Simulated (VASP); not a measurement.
# Te (Im-3m) in VASP: notebook

Te is run at these levels: LDA; tasks: single point.

Everything below comes from runs of VASP 6.6.1. Logs are shortened: lines on timing, memory, paths and dates and some standing lists are left out, and cuts for length are marked.

**1. The cell of the first run**

Symmetry: Im-3m, No. 229, cubic system. The conventional cell has a = 3.662 Å, b = 3.662 Å, c = 3.662 Å, α = 90.00°, β = 90.00°, γ = 90.00°. Within 4.2 Å of Te (site symmetry m-3m) lie 14 Te at 3.17 to 3.66 Å.

This isn't the form of Te at room conditions, which is trigonal, of chains.

**2. Single point, LDA (24.55 Å³/atom)**

The input, INCAR:

```
SYSTEM = Te
ALGO = Normal
EDIFF = 1E-7
ENCUT = 520
ISIF = 2
ISMEAR = -1
LASPH = .True.
LCHARG = .False.
LREAL = .False.
LWAVE = .False.
NBANDS = 9
NELM = 100
PREC = Accurate
SIGMA = 0.1
```

The input, KPOINTS:

```
k-points
0
Gamma
  15 15 15
  0 0 0
```

The input, POSCAR:

```
Te
1.0
   -1.8308023755      1.8308023755      1.8308023755
    1.8308023755     -1.8308023755      1.8308023755
    1.8308023755      1.8308023755     -1.8308023755
Te
1
Direct
    0.0000000000      0.0000000000      0.0000000000
```

Potentials or basis: VASP PAW LDA potentials, release 64 (Te).

Run with:

```
$ cat potpaw_LDA.64/Te/POTCAR > POTCAR
$ mpirun -np 1 vasp_std > vasp.out
```

OUTCAR:

```text
SYSTEM = Te
   EDIFF = 1E-7
   ENCUT = 520
   ISIF = 2
   ISMEAR = -1
   LASPH = .True.
   LREAL = .False.
   NELM = 100
   PREC = Accurate

 ion  position               nearest neighbor table
   1  0.000  0.000  0.000-

  LATTYP: Found a body centered cubic cell.
 ALAT       =     3.6616047510

  Lattice vectors:

 A1 = (  -1.8308023755,   1.8308023755,   1.8308023755)
 A2 = (   1.8308023755,  -1.8308023755,   1.8308023755)
 A3 = (   1.8308023755,   1.8308023755,  -1.8308023755)

Analysis of symmetry for initial positions (statically):
=====================================================================
 Subroutine PRICEL returns:
 Original cell was already a primitive cell.

 Routine SETGRP: Setting up the symmetry group for a
 body centered cubic supercell.

 Subroutine GETGRP returns: Found 48 space group operations
 (whereof 48 operations were pure point group operations)
 out of a pool of 48 trial point group operations.

The static configuration has the point symmetry O_h .

Analysis of symmetry for dynamics (positions and initial velocities):
=====================================================================
 Subroutine PRICEL returns:
 Original cell was already a primitive cell.

 Routine SETGRP: Setting up the symmetry group for a
 body centered cubic supercell.

 Subroutine GETGRP returns: Found 48 space group operations
 (whereof 48 operations were pure point group operations)
 out of a pool of 48 trial point group operations.

The dynamic configuration has the point symmetry O_h .

 Subroutine INISYM returns: Found 48 space group operations
 (whereof 48 operations are pure point group operations),
 and found     1 'primitive' translations

----------------------------------------------------------------------------------------

                                     Primitive cell

  volume of cell :      24.5462

  direct lattice vectors                    reciprocal lattice vectors
    -1.830802376  1.830802376  1.830802376     0.000000000  0.273104299  0.273104299
     1.830802376 -1.830802376  1.830802376     0.273104299  0.000000000  0.273104299
     1.830802376  1.830802376 -1.830802376     0.273104299  0.273104299  0.000000000

  length of vectors
     3.171042733  3.171042733  3.171042733     0.386227804  0.386227804  0.386227804

  position of ions in fractional coordinates (direct lattice)
     0.000000000  0.000000000  0.000000000

  ion indices of the primitive-cell ions
   primitive index   ion index
                 1           1

[... 77 lines left out ...]
   ISIF   =      2    stress and relaxation
   ISYM   =      2    0-nonsym 1-usesym 2-fastsym
   POTIM  = 0.5000    time-step for ionic-motion
   TEBEG  =    0.0;   TEEND  =   0.0 temperature during run
   PSTRESS=    0.0 pullay stress
   NELECT =       6.0000    total number of electrons
   NUPDOWN=      -1.0000    fix difference up-down
   EMIN   =  10.00;   EMAX   =-10.00  energy-range for DOS
   EFERMI =   0.00;   METHOD = LEGACY
   ISMEAR =    -1;   SIGMA  =   0.10  broadening in eV -4-tet -1-fermi 0-gaus
   EFERMI_NEDOS =   21; number of points for ismear=-14 and -15
   IALGO  =     38    algorithm
   IMIX   =      4    mixing-type and parameters
     AMIX     =   0.40;   BMIX     =  1.00
     AMIX_MAG =   1.60;   BMIX_MAG =  1.00
  volume/ion in A,a.u.               =      24.55       165.65
  Fermi-wavevector in a.u.,A,eV,Ry     =   1.023600  1.934324 14.255610  1.047758
  Thomas-Fermi vector in A             =   2.157343
   LORBIT       =      0    0 simple, 1 ext, 2 COOP (PROOUT), +10 PAW based schemes
   GGA     = CA    functional components
   LHFCALC =     F    Hartree Fock is set to
   AEXX    =    0.0000 exact exchange contribution
   IVDW    =     0    specifies the selected vdW correction
   LEPSILON=     F    determine dielectric tensor
   LRPA    =     F    only Hartree local field effects (RPA)
 non-spin polarized calculation
  energy-cutoff  :      520.00
  volume of cell :       24.55
 maximum number of plane-waves:       682
   NGX = 11   NGY = 11   NGZ = 11

 number of electron       5.9999999 magnetization

 Free energy of the ion-electron system (eV)
  ---------------------------------------------------
  ext. energy  EPLUGINS =         0.00000000
  ---------------------------------------------------
  free energy    TOTEN  =        -3.54375098 eV

  energy without entropy =       -3.51562937  energy(sigma->0) =       -3.52969017

 E-fermi :   9.9897     XC(G=0): -10.8823

 val. band max:        9.9587882079   @ k =  -0.3333   0.3333   0.2000
 cond. band min:      10.0050599389   @ k =  -0.2667   0.2667   0.2000
 fundamental gap:      0.0462717310
 Fermi energy:         9.9896881460

 k-point     1 :       0.0000    0.0000    0.0000
  band No.  band energies     occupation
      1      -5.2220      2.00000
      2      13.7268      0.00000
      3      13.7268      0.00000
      4      13.7268      0.00000
      5      20.1017      0.00000
      6      20.1017      0.00000
      7      20.1017      0.00000
      8      21.6940      0.00000
      9      21.7878      0.00000
[... 265 lines left out ...]
 k-point    24 :       0.4000    0.2000   -0.0000
  band No.  band energies     occupation
      1      -0.9218      2.00000
      2       3.5925      2.00000
      3       7.0943      2.00000
      4      11.1226      0.00002
      5      17.1810      0.00000
      6      19.9368      0.00000
      7      22.1705      0.00000
      8      22.3177      0.00000
      9      28.1863      0.00000

 [... further k-points ...]

------------------------ aborting loop because EDIFF is reached ----------------------------------------

  FORCE on cell =-STRESS in cart. coord.  units (eV):
  Direction    XX          YY          ZZ          XY          YZ          ZX
  --------------------------------------------------------------------------------------
  -------------------------------------------------------------------------------------
  Total        1.0510296      1.0510296      1.0510296     -0.0000000      0.0000000      0.0000000
  in kB       68.6026874     68.6026874     68.6026874     -0.0000000      0.0000000      0.0000000
  external PRESSURE =      68.6026874 kB  Pullay stress =       0.0000000 kB

 VOLUME and BASIS-vectors are now :
 -----------------------------------------------------------------------------
  energy-cutoff  :      520.00
  volume of cell :       24.55
      direct lattice vectors                 reciprocal lattice vectors
    -1.830802376  1.830802376  1.830802376     0.000000000  0.273104299  0.273104299
     1.830802376 -1.830802376  1.830802376     0.273104299  0.000000000  0.273104299
     1.830802376  1.830802376 -1.830802376     0.273104299  0.273104299  0.000000000

 POSITION                                       TOTAL-FORCE (eV/Angst)
 -----------------------------------------------------------------------------------
      0.00000      0.00000      0.00000        -0.000000     -0.000000      0.000000
 -----------------------------------------------------------------------------------
    total drift:                                0.000000     -0.000000     -0.000000

  FREE ENERGIE OF THE ION-ELECTRON SYSTEM (eV)
  ---------------------------------------------------
  free  energy   TOTEN  =        -3.5437509814 eV

  energy  without entropy=       -3.5156293660  energy(sigma->0) =       -3.52969017
```

OSZICAR:

```text
N       E                     dE             d eps       ncg     rms          rms(c)
DAV:   1     0.958851995797E+01    0.95885E+01   -0.24100E+03  2160   0.520E+02
DAV:   2    -0.325925568433E+01   -0.12848E+02   -0.12464E+02  2949   0.705E+01
DAV:   3    -0.354611953379E+01   -0.28686E+00   -0.28442E+00  2729   0.102E+01
DAV:   4    -0.354736282161E+01   -0.12433E-02   -0.12431E-02  3013   0.805E-01
DAV:   5    -0.354736851122E+01   -0.56896E-05   -0.56900E-05  2730   0.434E-02    0.839E+00
DAV:   6    -0.354499789951E+01    0.23706E-02   -0.93379E-04  2603   0.139E-01    0.511E+00
DAV:   7    -0.354375859720E+01    0.12393E-02   -0.19543E-03  2296   0.199E-01    0.132E-01
DAV:   8    -0.354375135189E+01    0.72453E-05   -0.50710E-05  2464   0.460E-02    0.367E-02
DAV:   9    -0.354375114954E+01    0.20235E-06   -0.31745E-06  2914   0.951E-03    0.114E-02
DAV:  10    -0.354375098176E+01    0.16778E-06   -0.29345E-07  2472   0.289E-03    0.666E-03
DAV:  11    -0.354375098136E+01    0.39921E-09   -0.73384E-09  1356   0.731E-04
   1 F= -.35437510E+01 E0= -.35296902E+01  d E =-.281216E-01
```

stdout:

```text
POSCAR found type information on POSCAR Te
 POSCAR found :  1 types and       1 ions
 scaLAPACK will be used
 LDA part: xc-table for (Slater(with rela. corr.)+CA(PZ))
 , standard interpolation
 POSCAR, INCAR and KPOINTS ok, starting setup
 FFT: planning ... GRIDC
 FFT: planning ... GRID_SOFT
 FFT: planning ... GRID
 WAVECAR not read
 entering main loop
```

Wall time 37 s (1 thread of AMD EPYC 7R43 (Zen 3), shared host); peak memory 0.1 GiB.

Results:

* Free energy: -3.5438 eV
* Pressure: 6.9 GPa
* Band gap on the k mesh: zero (bands 3 and 4 overlap by 7.23 eV)

Levels at points of the mesh, in eV from the Fermi level:
```
           k point  band 1  band 2  band 3  band 4  band 5  band 6
(0.00, 0.00, 0.00)  -15.21    3.74    3.74    3.74   10.11   10.11
```

Caveat: the cell stands under pressure; spin-orbit coupling is left out, which moves the levels of the heavy elements.

**3. Single point, LDA (24.55 Å³/atom)**

The input, INCAR:

```
SYSTEM = Te
ALGO     = Normal         ! electronic algorithm
EDIFF    = 1E-7           ! SCF threshold, eV
ENCUT    = 520            ! plane-wave cutoff, eV
GGA      = CA             ! functional
ISIF     = 2              ! what is computed and relaxed
ISMEAR   = -1             ! smearing method
LASPH    = .TRUE.         ! aspherical terms in the spheres
LCHARG   = .FALSE.        ! write CHGCAR
LREAL    = .FALSE.        ! projectors in reciprocal space
LWAVE    = .FALSE.        ! write WAVECAR
NBANDS   = 9              ! bands
NELM     = 100            ! most SCF steps
PREC     = Accurate       ! precision mode
SIGMA    = 0.1            ! smearing width, eV
```

The input, KPOINTS:

```
k-points
0
G
  15 15 15
  0 0 0
```

POSCAR is that of step 2.

Potentials or basis: VASP PAW LDA potentials, release 64 (Te).

Run with:

```
$ cat potpaw_LDA.64/Te/POTCAR > POTCAR
$ mpirun -np 1 vasp_std > vasp.out
```

It took 37 s on 1 thread of AMD EPYC 7R43 (Zen 3), shared host; peak memory 0.11 GiB.

It converged, with:

```
Free energy            : -3.5438 eV
Pressure               : 6.9 GPa
Band gap on the k mesh : zero (bands 3 and 4 overlap by 7.23 eV)
```

Levels at points of the mesh, in eV from the Fermi level:
```csv
k point,band 1,band 2,band 3,band 4,band 5,band 6,band 7,band 8
"(0.00, 0.00, 0.00)",-15.21,3.74,3.74,3.74,10.11,10.11,10.11,11.70
```

Caveat: the cell stands under pressure; spin-orbit coupling is left out, which moves the levels of the heavy elements.

**4. Single point, LDA**

This run uses another cell than the first one, of 26.68 Å³/atom.

The input, INCAR:

```
SYSTEM = Te
  PREC = Accurate
  ENCUT = 520
  EDIFF = 1E-6
  ISMEAR = -1
  SIGMA = 0.1
  LREAL = .False.
  LASPH = .True.
  NELM = 60
  ALGO = Normal
  ISIF = 2
  LWAVE = .False.
  LCHARG = .False.
  NBANDS = 9
```

The input, KPOINTS:

```
Automatic mesh
0
Gamma
  15 15 15
  0 0 0
```

The input, POSCAR:

```
Te
1.0
   -1.8824012020      1.8824012020      1.8824012020
    1.8824012020     -1.8824012020      1.8824012020
    1.8824012020      1.8824012020     -1.8824012020
Te
1
Direct
    0.0000000000      0.0000000000      0.0000000000
```

Run with:

```
$ cat potpaw_LDA.64/Te/POTCAR > POTCAR
$ mpirun -np 1 vasp_std > vasp.out
```

Run time: 35 s. Hardware: 1 thread of AMD EPYC 7R43 (Zen 3), shared host; peak memory 0.11 GiB.

Results (log left out):

```yaml
Free_energy: -3.5861 eV
Pressure: 0.0 GPa
Band_gap_on_the_k_mesh: zero (bands 3 and 4 overlap by 6.41 eV)
```

Levels at points of the mesh, in eV from the Fermi level:
| k point | band 1 | band 2 | band 3 | band 4 | band 5 | band 6 | band 7 |
| --- | --- | --- | --- | --- | --- | --- | --- |
| (0.00, 0.00, 0.00) | -14.44 | 3.26 | 3.26 | 3.26 | 9.94 | 9.94 | 9.94 |

Caveat: spin-orbit coupling is left out, which moves the levels of the heavy elements.

**5. Single point, LDA**

This run uses another cell than the first one, of 26.68 Å³/atom.

The input, INCAR:

```
  PREC = Accurate
  ENCUT = 520
  EDIFF = 1E-7
  ISMEAR = -1
  SIGMA = 0.1
  LREAL = F
  LASPH = T
  NELM = 100
  ALGO = Normal
  ISIF = 2
  LWAVE = F
  LCHARG = F
  NBANDS = 9
```

The input, KPOINTS:

```
Automatic mesh
0
Gamma
  15 15 15
```

POSCAR is that of step 4.

Run with:

```
$ cat potpaw_LDA.64/Te/POTCAR > POTCAR
$ mpirun -np 1 vasp_std > vasp.out
```

Run time: 38 s. Hardware: 1 thread of AMD EPYC 7R43 (Zen 3), shared host; peak memory 0.1 GiB.

The run converged. Its results:

* Free energy: -3.5861 eV
* Pressure: 0.0 GPa
* Band gap on the k mesh: zero (bands 3 and 4 overlap by 6.41 eV)

Levels at points of the mesh, in eV from the Fermi level:
```
           k point  band 1  band 2  band 3  band 4  band 5  band 6  band 7  band 8
(0.00, 0.00, 0.00)  -14.44    3.26    3.26    3.26    9.94    9.94    9.94   10.55
```

Caveat: spin-orbit coupling is left out, which moves the levels of the heavy elements.

The gap in the log of VASP goes by the Fermi energy; the results here count the filled bands.